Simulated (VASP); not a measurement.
A run of VASP 6.6.1 is set up as follows.

The input INCAR:

```
SYSTEM = Hf6TaO16
PREC = Accurate
ENCUT = 520
EDIFF = 1E-6
ISMEAR = -1
SIGMA = 0.01
LREAL = .FALSE.
LASPH = .TRUE.
NELM = 120
ALGO = Normal
ISIF = 2
LWAVE = .FALSE.
LCHARG = .FALSE.
GGA = PE
NBANDS = 100
NELECT = 170.0
GGA_COMPAT = .FALSE.
```

File KPOINTS:

```
regular mesh
0
G
  1 1 1
  0 0 0
```

POSCAR

```
Hf6TaO16
1.0
    0.0000000000      5.0697034800      5.1017273300
    5.2943205200      0.0000000000      5.1017273300
    5.2943205200      5.0697034800      0.0000000000
Hf Ta O
6 1 16
Direct
    0.2959201069     -0.0172094059      0.0062520036
    0.7863457080      1.0019848729      0.4865147315
    0.2838277437      0.0412950809      0.4281024538
    0.8509536012      0.4894257561     -0.0093331757
    0.2505054475      0.5124151769      0.4480521731
    0.7859816116      0.9704505574      0.9956342236
    0.4048585155      0.5058749869      0.9317650221
   -0.0068564017      0.1839856251      0.2034939376
    0.4416553176      0.7611921894      0.6632625582
    0.1335086660      0.5545722079      0.9020345409
    1.0599363133      0.8517860053      0.0871469477
    0.2043227144      0.3820553506      0.3059923386
    0.6274258926      0.9420509693      0.8177627716
    0.4599531425      0.6281996813      0.0756201925
    0.5461311379      0.3211525709      0.4607232117
    0.2785296823      0.8121526769      0.3644083146
    0.7228218661      0.3441806700      0.8856262477
    0.4187352162      0.1658446343      0.0531381408
    0.9283385718      0.6668899603      0.6363278887
    0.2008248685      0.2242266601      0.7446617894
    0.7444688397      0.6686923376      0.1721182977
   -0.0398018715      1.0826531757      0.6325138539
    0.6438274040      0.0211362015      0.2937942969
```

Potentials or basis: VASP PAW PBE potentials, release 64 (Hf_pv, Ta_pv, O).

The run is started by

```sh
$ cat potpaw_PBE.64/Hf_pv/POTCAR potpaw_PBE.64/Ta_pv/POTCAR potpaw_PBE.64/O/POTCAR > POTCAR
$ mpirun -np 1 vasp_gam > vasp.out
```

Q: Predict the largest force.

A: 1.867 eV/Å.

Forces in eV/Å, atoms in the order of the input:
```
Hf   0.049 -0.066  0.390
Hf   0.805 -0.413  1.005
Hf  -0.104 -0.161 -0.148
Hf   0.256 -0.400  0.510
Hf   0.202  0.035 -0.045
Hf  -0.917 -0.725 -0.066
Ta   1.199  0.427 -1.120
O   -0.210 -0.553 -0.004
O    0.648 -0.034 -0.183
O   -0.902 -0.409 -0.084
O   -0.011  0.030  0.140
O   -0.581 -0.059  0.339
O    0.008 -0.308 -0.055
O    0.119  0.266  0.017
O   -0.956  1.527  0.488
O   -0.007 -0.508 -0.046
O    0.169  0.219 -0.346
O   -0.031  0.112 -0.151
O   -0.634 -0.228 -0.282
O    0.395 -0.475  0.029
O    0.027 -0.131  0.363
O   -0.743  1.067 -0.324
O    1.217  0.789 -0.429
```

Caveat: the k points lie up to 1.06 Å⁻¹ apart; the cell carries a net charge on a neutralising background, which shifts energy and pressure.

The PBE single point behind this (23 atoms in its input) took 70 s on one MPI rank of AMD EPYC 7R43 (Zen 3). The host was shared with other jobs.
